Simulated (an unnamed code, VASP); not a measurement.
# Si2Ge: VASP beside the unnamed code

```xyz
6
Lattice="3.6046 0.0000 0.0000 -1.8023 3.1217 0.0000 0.0000 0.0000 8.8295" Properties=species:S:1:pos:R:3 pbc="T T T"
Si    0.0000    2.0811    4.7826
Si    1.8023    1.0406    1.8395
Si    0.0000    2.0811    6.9900
Si    1.8023    1.0406    4.0468
Ge    0.0000    0.0000    7.7258
Ge    0.0000    0.0000    1.1037
```

Alike in both runs: task relaxation of cell and atoms; functional PBE; k mesh 6 × 6 × 2; occupations gaussian, width 0.1 eV; no spin polarisation.

|  | VASP | unnamed code |
| --- | --- | --- |
| version | VASP 6.6.1 | unnamed code |
| potentials or method | VASP PAW PBE potentials, release 64 (Si, Ge_d), cutoff 600 eV | scalar-relativistic, plane waves, PAW |
| valence electrons in the cell | 44 | 44 |

|  | VASP | unnamed code | unnamed code less VASP |
| --- | --- | --- | --- |
| gap on the k mesh at the Fermi level, each at its own relaxed structure (eV) | 0.72 | 0.72 | -0.003 |
| relaxed volume (Å³/atom) | 21.44 | 21.44 | -0.003 |
| relaxed length of the cell vector where the two differ most in proportion (Å) | 9.600 | 9.599 | -0.0009 |

Noted on VASP's run: the volume moved by over 15 %.

Run times:

|  | VASP | unnamed code |
| --- | --- | --- |
| wall time | not given | 24 s |
| run on | 1 core | 1 thread |
| processor | AMD EPYC 9R45 (Zen 5) | Arm Neoverse V2 |
| launch command | `mpirun -np 1 vasp_std > vasp.out` | `dft run input.yaml --threads 1 --pin off --max-ram 2560MiB --backend cpu --events-out ev --progress --plain --runs-dir out` |

Each run was timed once on a shared host, so it is rough. The unnamed code's time covers its whole relaxation, of 8 steps. The unnamed code was a development build.
